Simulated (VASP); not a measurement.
Here is a VASP 6.6.1 calculation.

File INCAR:

```
PREC     = Accurate       # precision mode
ENCUT    = 520            # plane-wave cutoff, eV
EDIFF    = 1E-7           # SCF threshold, eV
ISMEAR   = -1             # smearing method
SIGMA    = 0.1034         # smearing width, eV
LREAL    = Auto         
LASPH    = T              # aspherical terms in the spheres
NELM     = 100            # most SCF steps
ALGO     = Normal         # electronic algorithm
ISIF     = 2              # what is computed and relaxed
LWAVE    = F              # write WAVECAR
LCHARG   = F              # write CHGCAR
GGA      = PE             # functional
NBANDS   = 86             # bands
```

KPOINTS

```
Automatic mesh
0
Gamma
  2 2 2
  0.5 0.5 0.5
```

Contents of POSCAR:

```
GaP
1.0
   -5.5222253305     -5.5222253305      0.0000000000
   -5.5222253305      0.0000000000     -5.5222253305
    0.0000000000     -5.5222253305     -5.5222253305
Ga P
8 8
Direct
    0.4948519549      0.4988813087      0.5031486102
   -0.0379739122      0.5217154911      0.4894516863
    0.4985467516      0.0057959424      0.4939082230
    0.0093651557      0.0181674043      0.4854764772
    0.5158404139      0.4773885241      0.0072003581
   -0.0168383205      0.4983429388      0.0065982458
    0.5156355146      0.0120198826     -0.0123414920
   -0.0073044828      0.0076478227      0.0062534572
    0.1348051656      0.1332715447      0.1140521189
    0.6340916552      0.0846642381      0.1371961401
    0.1301787698      0.6037748010      0.1361520863
    0.6354442802      0.6147408512      0.1224414904
    0.1409830192      0.1049471844      0.6376628604
    0.6463706724      0.1212816319      0.6137124614
    0.1188540780      0.6345287978      0.6396462999
    0.6220245090      0.6128414357      0.6448417598
```

Potentials or basis: VASP PAW PBE potentials, release 64 (Ga_d, P).

Run with:

```bash
$ cat potpaw_PBE.64/Ga_d/POTCAR potpaw_PBE.64/P/POTCAR > POTCAR
$ mpirun -np 1 vasp_std > vasp.out
```

Q: What does it give for the pressure?

A: 0.6 GPa.

Q: Predict the largest force.

A: 3.128 eV/Å.

Forces on the atoms (eV/Å):
```
Ga   0.079 -0.018 -0.158
Ga  -1.051 -2.858  0.716
Ga   0.426 -1.398 -0.211
Ga   0.256 -0.974  0.486
Ga   0.798 -0.162 -0.462
Ga  -1.422 -0.953  0.434
Ga   1.538  1.093  1.485
Ga   0.016 -1.160  1.168
P    0.353 -0.244  0.334
P   -1.696 -0.086 -1.422
P   -0.813  0.772  0.002
P    0.776  0.953 -1.419
P   -0.283  1.538 -1.022
P    0.412  0.702 -0.458
P    0.117  1.108  1.039
P    0.495  1.686 -0.511
```

Caveat: forces of over 1 eV/Å act on the atoms, so gaps and moduli don't describe the material at rest.

Timing: the PBE single point behind this (16 atoms in its input) needed 12 min of wall time on one MPI rank of Intel Xeon Platinum 8488C (Sapphire Rapids). The host was shared with other jobs, which can slow a run.
